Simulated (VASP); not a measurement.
# As2Se (P-4m2) in VASP: further runs

Runs on As2Se. Level: PBE. Tasks: relaxation of cell and atoms, single point.

Program: VASP 6.6.1. These are calculated values, not measurements. Logs are shortened: lines on timing, memory, paths and dates and some standing lists are left out, and cuts for length are marked.

### 1 The cell of the first run

It takes space group P-4m2 (No. 115, tetragonal). The conventional cell has a = 3.642 Å, b = 3.642 Å, c = 5.200 Å, α = 90.00°, β = 90.00°, γ = 90.00°. Within 3.7 Å of As (site symmetry 2mm) lie 4 Se at 2.72 to 3.67 Å and 8 As at 2.83 to 3.64 Å. Se (site symmetry -4m2) has 8 As at 2.72 to 3.67 Å and 4 Se at 3.64 Å within 3.7 Å.

The cell was generated, and may not be a known phase.

### 2 Relaxation of cell and atoms, PBE

File INCAR:

```
SYSTEM = As2Se
PREC = Accurate
ENCUT = 600
EDIFF = 1E-7
ISMEAR = 0
SIGMA = 0.1
LREAL = .False.
LASPH = .True.
NELM = 100
ALGO = Normal
ISIF = 3
LWAVE = .False.
LCHARG = .False.
GGA = PE
IBRION = 2
NSW = 90
EDIFFG = -0.04
```

File KPOINTS:

```
regular mesh
0
Gamma
  6 6 4
  0 0 0
```

File POSCAR:

```
As2Se
1.0
    3.6418299178      0.0000000000      0.0000000000
    0.0000000000      3.6418299178      0.0000000000
    0.0000000000      0.0000000000      5.1995093557
As Se
2 1
Direct
    0.5000000000      0.0000000000      0.8873565135
    0.0000000000      0.5000000000      0.1126434865
    0.0000000000      0.0000000000      0.5000000000
```

Potentials or basis: VASP PAW PBE potentials, release 64 (As, Se).

On the command line:

```bash
> cat potpaw_PBE.64/As/POTCAR potpaw_PBE.64/Se/POTCAR > POTCAR
> mpirun -np 1 vasp_std > vasp.out
```

OUTCAR:

```text
SYSTEM = As2Se
   PREC = Accurate
   ENCUT = 600
   EDIFF = 1E-7
   ISMEAR = 0
   LREAL = .False.
   LASPH = .True.
   NELM = 100
   ISIF = 3
   GGA = PE
   IBRION = 2
   NSW = 90
   EDIFFG = -0.04

 ion  position               nearest neighbor table
   1  0.500  0.000  0.887-   3 2.72   3 2.72   2 2.83   2 2.83   2 2.83   2 2.83
   2  0.000  0.500  0.113-   3 2.72   3 2.72   1 2.83   1 2.83   1 2.83   1 2.83
   3  0.000  0.000  0.500-   1 2.72   2 2.72   2 2.72   1 2.72

  LATTYP: Found a simple tetragonal cell.
 ALAT       =     3.6418299178
 C/A-ratio  =     1.4277188867

  Lattice vectors:

 A1 = (   3.6418299178,   0.0000000000,   0.0000000000)
 A2 = (   0.0000000000,   3.6418299178,   0.0000000000)
 A3 = (   0.0000000000,   0.0000000000,   5.1995093557)

Analysis of symmetry for initial positions (statically):
=====================================================================
 Subroutine PRICEL returns:
 Original cell was already a primitive cell.

 Routine SETGRP: Setting up the symmetry group for a
 simple tetragonal supercell.

 Subroutine GETGRP returns: Found  8 space group operations
 (whereof  8 operations were pure point group operations)
 out of a pool of 16 trial point group operations.

The static configuration has the point symmetry D_2d.

Analysis of symmetry for dynamics (positions and initial velocities):
=====================================================================
 Subroutine PRICEL returns:
 Original cell was already a primitive cell.

 Routine SETGRP: Setting up the symmetry group for a
 simple tetragonal supercell.

 Subroutine GETGRP returns: Found  8 space group operations
 (whereof  8 operations were pure point group operations)
 out of a pool of 16 trial point group operations.

The dynamic configuration has the point symmetry D_2d.

 Subroutine INISYM returns: Found  8 space group operations
 (whereof  8 operations are pure point group operations),
 and found     1 'primitive' translations

----------------------------------------------------------------------------------------

                                     Primitive cell

  volume of cell :      68.9607

  direct lattice vectors                    reciprocal lattice vectors
     3.641829918  0.000000000  0.000000000     0.274587233  0.000000000  0.000000000
     0.000000000  3.641829918  0.000000000     0.000000000  0.274587233  0.000000000
     0.000000000  0.000000000  5.199509356     0.000000000  0.000000000  0.192325839

  length of vectors
     3.641829918  3.641829918  5.199509356     0.274587233  0.274587233  0.192325839

  position of ions in fractional coordinates (direct lattice)
     0.500000000  0.000000000  0.887356514
     0.000000000  0.500000000  0.112643486
     0.000000000  0.000000000  0.500000000

  ion indices of the primitive-cell ions
   primitive index   ion index
                 1           1
                 2           2
                 3           3

----------------------------------------------------------------------------------------

 KPOINTS: regular mesh

Automatic generation of k-mesh.
 Grid dimensions read from file:
 generate k-points for:    6    6    4

 Generating k-lattice:

  Cartesian coordinates                     Fractional coordinates (reciprocal lattice)
     0.045764539  0.000000000  0.000000000     0.166666667  0.000000000  0.000000000
     0.000000000  0.045764539  0.000000000     0.000000000  0.166666667  0.000000000
     0.000000000  0.000000000  0.048081460     0.000000000  0.000000000  0.250000000

  Length of vectors
     0.045764539  0.045764539  0.048081460

  Shift w.r.t. Gamma in fractional coordinates (k-lattice)
     0.000000000  0.000000000  0.000000000

 Subroutine IBZKPT returns following result:
 ===========================================

 Found     30 irreducible k-points:

 Following reciprocal coordinates:
            Coordinates               Weight
  0.000000  0.000000  0.000000      1.000000
  0.166667  0.000000  0.000000      4.000000
  0.333333  0.000000  0.000000      4.000000
  0.500000  0.000000  0.000000      2.000000
  0.166667  0.166667  0.000000      4.000000
  0.333333  0.166667  0.000000      8.000000
[... 16 lines left out ...]
  0.333333  0.000000  0.500000      4.000000
  0.500000  0.000000  0.500000      2.000000
 [... further k-points ...]
   k-points           NKPTS =     30   k-points in BZ     NKDIM =     30   number of bands    NBANDS=     12
   number of dos      NEDOS =    301   number of ions     NIONS =      3
   total plane-waves  NPLWV =  37800
   dimension x,y,z NGX =    30 NGY =   30 NGZ =   42
   dimension x,y,z NGXF=    60 NGYF=   60 NGZF=   84
   ions per type =               2   1
   NGX,Y,Z   is equivalent  to a cutoff of  13.69, 13.69, 13.43 a.u.
   NGXF,Y,Z  is equivalent  to a cutoff of  27.39, 27.39, 26.86 a.u.
 SYSTEM =  As2Se
   PREC   = accura    normal or accurate (medium, high low for compatibility)
   ISTART =      0    job   : 0-new  1-cont  2-samecut
   ICHARG =      2    charge: 1-file 2-atom 10-const
   ISPIN  =      1    spin polarized calculation?
   LNONCOLLINEAR =      F non collinear calculations
   LSORBIT =      F    spin-orbit coupling
   LASPH  =      T    aspherical Exc in radial PAW
   ENCUT  =  600.0 eV  44.10 Ry    6.64 a.u.   7.27  7.27 10.38*2*pi/ulx,y,z
   NELM   =    100;   NELMIN=  2; NELMDL= -5     # of ELM steps
   EDIFF  = 0.1E-06   stopping-criterion for ELM
   LREAL  =      F    real-space projection
   EDIFFG = -.4E-01   stopping-criterion for IOM
   NSW    =     90    number of steps for IOM
   IBRION =      2    ionic relax: 0-MD 1-quasi-New 2-CG
   NFREE  =      1    steps in history (QN), initial steepest desc. (CG)
   ISIF   =      3    stress and relaxation
   ISYM   =      2    0-nonsym 1-usesym 2-fastsym
   POTIM  = 0.5000    time-step for ionic-motion
   TEBEG  =    0.0;   TEEND  =   0.0 temperature during run
   PSTRESS=    0.0 pullay stress
   NELECT =      16.0000    total number of electrons
   NUPDOWN=      -1.0000    fix difference up-down
   EMIN   =  10.00;   EMAX   =-10.00  energy-range for DOS
   EFERMI =   0.00;   METHOD = LEGACY
   ISMEAR =     0;   SIGMA  =   0.10  broadening in eV -4-tet -1-fermi 0-gaus
   EFERMI_NEDOS =   21; number of points for ismear=-14 and -15
   IALGO  =     38    algorithm
   IMIX   =      4    mixing-type and parameters
     AMIX     =   0.40;   BMIX     =  1.00
     AMIX_MAG =   1.60;   BMIX_MAG =  1.00
  volume/ion in A,a.u.               =      22.99       155.12
  Fermi-wavevector in a.u.,A,eV,Ry     =   1.005961  1.900990 13.768505  1.011957
  Thomas-Fermi vector in A             =   2.138673
   LORBIT       =      0    0 simple, 1 ext, 2 COOP (PROOUT), +10 PAW based schemes
   GGA     = PE    functional components
   LHFCALC =     F    Hartree Fock is set to
   AEXX    =    0.0000 exact exchange contribution
   IVDW    =     0    specifies the selected vdW correction
   LEPSILON=     F    determine dielectric tensor
   LRPA    =     F    only Hartree local field effects (RPA)
 conjugate gradient relaxation of ions
 non-spin polarized calculation
 Gauss-broadening in eV      SIGMA  =   0.10
  energy-cutoff  :      600.00
  volume of cell :       68.96
 maximum number of plane-waves:      2324
 NGX is ok and might be reduce to    30

--------------------------------------- Ionic step        1  -------------------------------------------

 number of electron      16.0000002 magnetization

 Free energy of the ion-electron system (eV)
  ---------------------------------------------------
  ext. energy  EPLUGINS =         0.00000000
  ---------------------------------------------------
  free energy    TOTEN  =       -11.94313710 eV

  energy without entropy =      -11.93428906  energy(sigma->0) =      -11.93871308

------------------------ aborting loop because EDIFF is reached ----------------------------------------

  FORCE on cell =-STRESS in cart. coord.  units (eV):
  Direction    XX          YY          ZZ          XY          YZ          ZX
  --------------------------------------------------------------------------------------
  -------------------------------------------------------------------------------------
  Total        0.0499494      0.0499494      0.0119056      0.0000000      0.0000000      0.0000000
  in kB        1.1604840      1.1604840      0.2766052      0.0000000      0.0000000      0.0000000
  external PRESSURE =       0.8658578 kB  Pullay stress =       0.0000000 kB

 VOLUME and BASIS-vectors are now :
 -----------------------------------------------------------------------------
  energy-cutoff  :      600.00
  volume of cell :       68.96
      direct lattice vectors                 reciprocal lattice vectors
     3.641829918  0.000000000  0.000000000     0.274587233  0.000000000  0.000000000
     0.000000000  3.641829918  0.000000000     0.000000000  0.274587233  0.000000000
     0.000000000  0.000000000  5.199509356     0.000000000  0.000000000  0.192325839
[... 112 lines left out ...]
 POSITION                                       TOTAL-FORCE (eV/Angst)
 -----------------------------------------------------------------------------------
      1.82483      0.00000      4.62022        -0.000000      0.000000      0.001907
      0.00000      1.82483      0.57452         0.000000     -0.000000     -0.001907
      0.00000      3.64966      2.59737        -0.000000      0.000000      0.000000
 -----------------------------------------------------------------------------------
    total drift:                               -0.000000      0.000000     -0.000000

  FREE ENERGIE OF THE ION-ELECTRON SYSTEM (eV)
  ---------------------------------------------------
  free  energy   TOTEN  =       -11.9440005700 eV

  energy  without entropy=      -11.9344982680  energy(sigma->0) =      -11.93924942

--------------------------------------- Ionic step        5  -------------------------------------------

 number of electron      16.0000001 magnetization

 Free energy of the ion-electron system (eV)
  ---------------------------------------------------
  ext. energy  EPLUGINS =         0.00000000
  ---------------------------------------------------
  free energy    TOTEN  =       -11.94417057 eV

  energy without entropy =      -11.93433420  energy(sigma->0) =      -11.93925238

 E-fermi :   4.6795     XC(G=0):  -9.7112

 val. band max:        4.6548709818   @ k =   0.3333   0.0000   0.2500
 cond. band min:       4.6835244286   @ k =   0.1667   0.1667   0.2500
 fundamental gap:      0.0286534468
 Fermi energy:         4.6795298400

 k-point     1 :       0.0000    0.0000    0.0000
  band No.  band energies     occupation
      1     -10.4707      2.00000
      2      -6.8797      2.00000
      3      -4.7081      2.00000
      4       1.3323      2.00000
      5       1.3323      2.00000
      6       1.4642      2.00000
      7       4.8290      0.03455
      8       4.8483      0.01700
      9       4.8483      0.01700
     10       7.2667      0.00000
     11       7.6169      0.00000
     12       7.6169      0.00000

 k-point     2 :       0.1667    0.0000    0.0000
  band No.  band energies     occupation
      1     -10.2564      2.00000
      2      -6.7711      2.00000
      3      -4.8177      2.00000
      4      -0.3072      2.00000
      5       1.5567      2.00000
      6       2.2305      2.00000
      7       3.7920      2.00000
      8       4.9120      0.00101
      9       5.0099      0.00000
     10       6.6454      0.00000
     11       7.3588      0.00000
     12       8.2614      0.00000
[... 316 lines left out ...]
 k-point    24 :       0.5000    0.0000    0.5000
  band No.  band energies     occupation
      1      -8.9487      2.00000
      2      -6.6424      2.00000
      3      -6.5938      2.00000
      4      -1.2941      2.00000
      5       2.0902      2.00000
      6       2.7906      2.00000
      7       2.9394      2.00000
      8       4.8779      0.00502
      9       4.9746      0.00003
     10       5.2874      0.00000
     11       7.0789      0.00000
     12       8.5043      0.00000

 [... further k-points ...]

------------------------ aborting loop because EDIFF is reached ----------------------------------------

  FORCE on cell =-STRESS in cart. coord.  units (eV):
  Direction    XX          YY          ZZ          XY          YZ          ZX
  --------------------------------------------------------------------------------------
  -------------------------------------------------------------------------------------
  Total        0.0319425      0.0319425     -0.0646965      0.0000000      0.0000000      0.0000000
  in kB        0.7408468      0.7408468     -1.5005136      0.0000000      0.0000000      0.0000000
  external PRESSURE =      -0.0062734 kB  Pullay stress =       0.0000000 kB

 VOLUME and BASIS-vectors are now :
 -----------------------------------------------------------------------------
  energy-cutoff  :      600.00
  volume of cell :       69.08
      direct lattice vectors                 reciprocal lattice vectors
     3.650303676  0.000000000  0.000000000     0.273949810  0.000000000  0.000000000
     0.000000000  3.650303676  0.000000000     0.000000000  0.273949810 -0.000000000
     0.000000000  0.000000000  5.184341946     0.000000000 -0.000000000  0.192888511

 POSITION                                       TOTAL-FORCE (eV/Angst)
 -----------------------------------------------------------------------------------
      1.82515      3.65030      4.61436        -0.000000     -0.000000     -0.011194
      0.00000      1.82515      0.56998         0.000000      0.000000      0.011194
      0.00000      0.00000      2.59217         0.000000      0.000000      0.000000
 -----------------------------------------------------------------------------------
    total drift:                                0.000000      0.000000     -0.000000

  FREE ENERGIE OF THE ION-ELECTRON SYSTEM (eV)
  ---------------------------------------------------
  free  energy   TOTEN  =       -11.9441705702 eV

  energy  without entropy=      -11.9343341993  energy(sigma->0) =      -11.93925238

 reached required accuracy - stopping structural energy minimisation
```

Run time: 65 s. Hardware: 1 thread of AMD EPYC 7R13 (Zen 3), shared host; peak memory 0.17 GiB.

What came out:

- Free energy: -11.9442 eV
- Relaxed volume: 23.03 Å³/atom
- Relaxed cell: a = 3.650 Å, b = 3.650 Å, c = 5.184 Å, α = 90.00°, β = 90.00°, γ = 90.00°
- Space group after relaxing (to 0.1 Å): P-4m2 (No. 115)
- Energy gained by relaxing: 0.3 meV/atom
- Ionic steps: 5
- Pressure after relaxing: 0.0 GPa
- Largest force after relaxing: 0.011 eV/Å
- Band gap on the k mesh: zero (bands 8 and 9 overlap by 1.28 eV)

Forces on the atoms (eV/Å):
```
As   0.000  0.000 -0.011
As   0.000  0.000  0.011
Se   0.000  0.000  0.000
```

The path:
```tsv
step	energy change (eV)	largest force (eV/Å)	pressure (GPa)	volume (Å³)
1	0.0000	0.0680	0.09	68.96
2	-0.0004	0.0454	-0.03	69.08
3	-0.0006	0.0117	-0.21	69.27
4	-0.0009	0.0019	-0.12	69.19
5	-0.0010	0.0112	0.00	69.08
```

Final structure:
```
CELL_PARAMETERS angstrom
3.65030 0.00000 0.00000
0.00000 3.65030 0.00000
0.00000 0.00000 5.18434
ATOMIC_POSITIONS crystal
As 0.50000 0.00000 0.89006
As 0.00000 0.50000 0.10994
Se 0.00000 0.00000 0.50000
```

### 3 Single point, PBE

This run uses another cell than the first one, of 23.09 Å³/atom.

File INCAR:

```
ALGO = Normal ; EDIFF = 1E-6
ENCUT = 520 ; GGA = PE
ISIF = 2 ; ISMEAR = 0
LASPH = T ; LCHARG = F
LREAL = F ; LWAVE = F
NBANDS = 15 ; NELM = 100
PREC = Accurate ; SIGMA = 0.1
```

File KPOINTS:

```
k-points
0
Gamma
  12 12 10
```

File POSCAR:

```
As2Se
1.0
    3.7365020715      0.0000000000      0.0000000000
    0.0000000000      3.7365020715      0.0000000000
    0.0000000000      0.0000000000      4.9617790674
As Se
2 1
Direct
    0.5000000000      0.0000000000      0.9033836629
    0.0000000000      0.5000000000      0.0966163371
    0.0000000000      0.0000000000      0.5000000000
```

Potentials or basis: VASP PAW PBE potentials, release 64 (As, Se).

On the command line:

```bash
> cat potpaw_PBE.64/As/POTCAR potpaw_PBE.64/Se/POTCAR > POTCAR
> mpirun -np 1 vasp_std > vasp.out
```

Run time: 95 s. Hardware: 1 thread of AMD EPYC 7R13 (Zen 3), shared host; peak memory 0.27 GiB.

It converged, with:

* Free energy: -11.9926 eV
* Pressure: 0.1 GPa
* Largest force: 0.004 eV/Å
* Band gap on the k mesh: zero (bands 8 and 9 overlap by 1.94 eV)

Forces in eV/Å, atoms in the order of the input:
```
As   0.000  0.000  0.004
As   0.000  0.000 -0.004
Se   0.000  0.000  0.000
```

Levels at points of the mesh, in eV from the Fermi level:
```csv
k point,band 4,band 5,band 6,band 7,band 8,band 9,band 10,band 11,band 12,band 13
"(0.00, 0.00, 0.00)",-3.62,-3.56,-3.56,0.23,0.23,0.45,2.70,3.30,3.30,3.54
"(0.50, 0.00, 0.00)",-5.29,-3.81,-2.35,-2.31,-0.03,0.97,1.72,2.07,2.81,7.19
"(0.50, 0.50, 0.00)",-5.20,-4.48,-3.72,-3.06,-3.06,-0.42,-0.42,2.42,5.07,7.17
"(0.00, 0.00, 0.50)",-2.65,-2.65,-2.64,-1.77,-1.77,-0.82,0.70,4.78,4.78,5.03
"(0.50, 0.00, 0.50)",-5.73,-2.39,-1.82,-1.32,0.07,0.35,0.64,2.82,3.57,5.96
"(0.50, 0.50, 0.50)",-6.84,-5.04,-4.63,-4.63,0.82,1.05,2.79,2.79,3.77,8.33
```

[end of part 1 of 2]

The gap in the log of VASP goes by the Fermi energy; the results here count the filled bands.